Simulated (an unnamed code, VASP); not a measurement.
**TaN: VASP beside the unnamed code**

```
Ta N
1.0
     5.45982    0.14181    0.00428
    -2.60710    4.26377    0.18709
     0.00240    0.12230    2.87352
Ta N
3 3
Direct
  0.33444 0.66780 0.49871
  0.66673 0.33177 0.50004
  0.00016 0.00367 0.00270
  0.39135 0.99964 0.00290
  0.60536 0.60402 0.99698
  0.00196 0.39310 0.99867
```

Change from the starting cell: cell sheared at random, sigma 0.06, atoms nudged by 0.01 Å.

Alike in both runs: task single point; functional r2SCAN; k mesh 6 × 6 × 12; occupations gaussian, width 0.15 eV; no spin polarisation.

|  | VASP | unnamed code |
| --- | --- | --- |
| version | VASP 6.6.1 | unnamed code |
| potentials or method | VASP PAW PBE potentials, release 64 (Ta_pv, N) | scalar-relativistic, plane waves, PAW |
| plane-wave cutoff (eV) | 520 | 500 |
| valence electrons in the cell | 48 | 54 |

The unnamed code gave:

| Property | Result |
| --- | --- |
| gap on the k mesh at the Fermi level (eV) | none |
| pressure (GPa) | 6.1 |
| traceless stress, the component that is largest in VASP (GPa) | -21.31 |
| rms of the force components (eV/Å) | 0.770 |

Task: Which values does VASP return?

Result: gap on the k mesh at the Fermi level (eV): none; pressure (GPa): 7.8; traceless stress, the component that is largest in VASP (GPa): -21.38; rms of the force components (eV/Å): 0.799.

VASP's potentials were made for PBE, not for r2SCAN. Atom by atom the forces differ by 0.030 eV/Å (rms over components). A gap of «none» marks a metal or a gap that the smearing closes. VASP's potentials hold 48 valence electrons a cell and the unnamed code's 54, so a difference there can come from the potentials and not from the codes.

Neither program's run includes spin-orbit coupling.

How long it took:

- unnamed code: 48 s of wall time on 2 threads of an Arm Neoverse V2, started by `dft run input.yaml --threads 2 --pin off --max-ram 5120MiB --backend cpu --events-out ev --progress --plain --runs-dir out`.

Each run was timed once on a shared host, so it is rough. A run may also have computed things that aren't shown. The unnamed code was a development build. These times show the scale of the cost.
